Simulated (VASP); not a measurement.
The system is HClF.

```
Cl F H
1.0
     3.71277    0.00000    0.00000
     0.00000    3.71277    0.00000
     0.00000    0.00000    6.09406
Cl F H
2 2 2
Direct
  0.25000 0.25000 0.64910
  0.75000 0.75000 0.35090
  0.75000 0.25000 0.00000
  0.25000 0.75000 0.00000
  0.25000 0.25000 0.20445
  0.75000 0.75000 0.79555
```

Base run:

| Quantity | Value |
| --- | --- |
| Program | VASP 6.6.1 |
| Functional | PBEsol |
| Potentials or basis | VASP PAW PBE potentials, release 64 (Cl, F, H) |
| Cutoff | 600 eV |
| k mesh | 5 × 5 × 3 |
| Occupations | fermi-dirac, width 0.1 eV |
| Spin | no spin polarisation |

Its results: band gap on the k mesh zero (bands 15 and 16 overlap by 0.27 eV); pressure -10.5 GPa; largest force 1.076 eV/Å.

Question: The run is repeated on the same cell with these changes: dispersion from none to D3(BJ). What comes out?

Answer: Band gap on the k mesh zero (bands 15 and 16 overlap by 0.27 eV); pressure -11.3 GPa; largest force 1.077 eV/Å.

Dispersion adds attraction, which lowers the pressure at fixed volume and, as a term added to the energy, leaves the levels alone.

Caveats: the PAW data sets were made with another functional, which shifts forces and pressure a little; the stress differs along the axes, from -14 to -9 GPa (at least some runs); the stress differs along the axes, from -15 to -9 GPa (at least some runs).

Wall times with 6 atoms in the input: PBEsol+D3(BJ) single point, 31 s on one MPI rank of AMD EPYC (Zen 4); PBEsol single point, 45 s on one MPI rank of Intel Xeon 8481C. Launch command: `mpirun -np 1 vasp_std > vasp.out`. Each time covers all that its run computed. The hosts were shared with other jobs, which can slow a run.
